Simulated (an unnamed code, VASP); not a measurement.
Ga3Se in VASP and in the unnamed code

```xyz
4
Lattice="1.8651 1.0768 6.9400 -1.8651 1.0768 6.9400 0.0000 -2.1536 6.9400" Properties=species:S:1:pos:R:3 pbc="T T T"
Ga    0.0000    0.0000   15.6473
Ga    0.0000    0.0000    5.1727
Ga    0.0000    0.0000    0.0000
Se    0.0000    0.0000   10.4100
```

Alike in both runs: task single point; functional PBEsol; k mesh 12 × 12 × 12; occupations gaussian, width 0.1 eV; no spin polarisation.

|  | VASP | unnamed code |
| --- | --- | --- |
| version | VASP 6.6.1 | unnamed code |
| potentials or method | VASP PAW PBE potentials, release 64 (Ga_d, Se) | scalar-relativistic, plane waves, PAW |
| plane-wave cutoff (eV) | 500 | 420 |
| valence electrons in the cell | 45 | 55 |

```csv
,VASP,unnamed code,unnamed code less VASP
gap on the k mesh at the Fermi level (eV),none,none,-
pressure (GPa),-3.2,-3.3,-0.07
"traceless stress, the component that is largest in VASP (GPa)",-0.05,-0.07,-0.018
rms of the force components (eV/Å),0.012,0.016,+0.0032
```

VASP's potentials were made for PBE, not for PBEsol. Atom by atom the forces differ by 0.003 eV/Å (rms over components). A gap of «none» marks a metal or a gap that the smearing closes. With one functional, cell and mesh, what is left measures potentials, basis and numerics. VASP's potentials hold 45 valence electrons a cell and the unnamed code's 55, so a difference there can come from the potentials and not from the codes.

Time and hardware:

|  | VASP | unnamed code |
| --- | --- | --- |
| wall time | not given | 87 s |
| run on | 1 core | 1 thread |
| processor | virtual AMD Turin | Arm Neoverse V2 |
| launch command | `mpirun -np 1 vasp_std > vasp.out` | `dft run input.yaml --threads 1 --pin off --max-ram 2560MiB --backend cpu --events-out ev --progress --plain --runs-dir out` |

Each run was timed once on a host shared with other jobs, which can slow it. A time includes anything else that the run computed. The unnamed code was a development build.
